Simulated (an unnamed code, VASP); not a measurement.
BaO in VASP and in the unnamed code

```
CELL_PARAMETERS angstrom
0.00000 2.74519 2.74519
2.74519 0.00000 2.74519
2.74519 2.74519 0.00000
ATOMIC_POSITIONS crystal
Ba 0.00000 0.00000 0.00000
O 0.50000 0.50000 0.50000
```

Alike in both runs: task single point; functional PBEsol; k mesh 8 × 8 × 8; no spin polarisation.

|  | VASP | unnamed code |
| --- | --- | --- |
| version | VASP 6.6.1 | unnamed code |
| potentials or method | VASP PAW PBE potentials, release 64 (Ba_sv, O), cutoff 600 eV | all-electron LAPW, scalar-relativistic |
| occupations | gaussian, width 0.01 eV | fixed |

```tsv
	VASP	unnamed code	unnamed code less VASP
gap on the k mesh at the Fermi level (eV)	1.77	1.84	+0.069
pressure (GPa)	1.8	0.0	-1.82
```

VASP's potentials were made for PBE, not for PBEsol. The unnamed code ran all-electron here, and VASP with PAW potentials.

Spin-orbit coupling is off throughout.

Run times:

|  | VASP | unnamed code |
| --- | --- | --- |
| wall time | not given | 44 s |
| run on | 1 core | 1 thread |
| processor | Intel Xeon 6975P-C | Arm Neoverse V2 |
| launch command | `mpirun -np 1 vasp_std > vasp.out` | `dft run input.yaml --threads 1 --pin off --max-ram 3072MiB --backend cpu --events-out ev --progress --plain --runs-dir out` |

Each time is that of a single run on a host shared with other jobs, which can slow it. A time includes anything else that the run computed. The unnamed code was a development build.
